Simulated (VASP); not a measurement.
Bi, 2 atoms in the cell. It takes space group R-3m (No. 166, trigonal). Conventional cell: a = 4.546 Å, b = 4.546 Å, c = 11.684 Å, α = 90.00°, β = 90.00°, γ = 120.00°. Bi (site symmetry 3m) has 6 Bi at 3.06 to 3.51 Å within 4.0 Å.  This cell differs from its parent crystal: strain +0.000 along x and y, -0.015 along z.

* Program: VASP 6.6.1
* Task: single point
* Functional: PBEsol
* Potentials or basis: VASP PAW PBE potentials, release 64 (Bi_d)
* Cutoff: 520 eV
* k mesh: 12 × 12 × 12
* Occupations: gaussian, width 0.15 eV
* Spin: no spin polarisation
* Dipole correction: no
* Further INCAR settings: ALGO = Fast; EDIFF = 1e-07; NBANDS = 22

Potentials or basis: VASP PAW PBE potentials, release 64 (Bi_d).

The run is started by

```console
$ cat potpaw_PBE.64/Bi_d/POTCAR > POTCAR
$ mpirun -np 1 vasp_std > vasp.out
```

Hardware: 1 thread of Intel(R) Xeon(R) Platinum 8259CL CPU @ 2.50GHz (Skylake/Cascade Lake), on a shared host.

Q: How long does it take, and how much memory?

A: Wall time 5.5 min on 1 thread of Intel(R) Xeon(R) Platinum 8259CL CPU @ 2.50GHz (Skylake/Cascade Lake) (shared host), peak memory 0.36 GiB. Counts: scf iterations 16, k points 189.
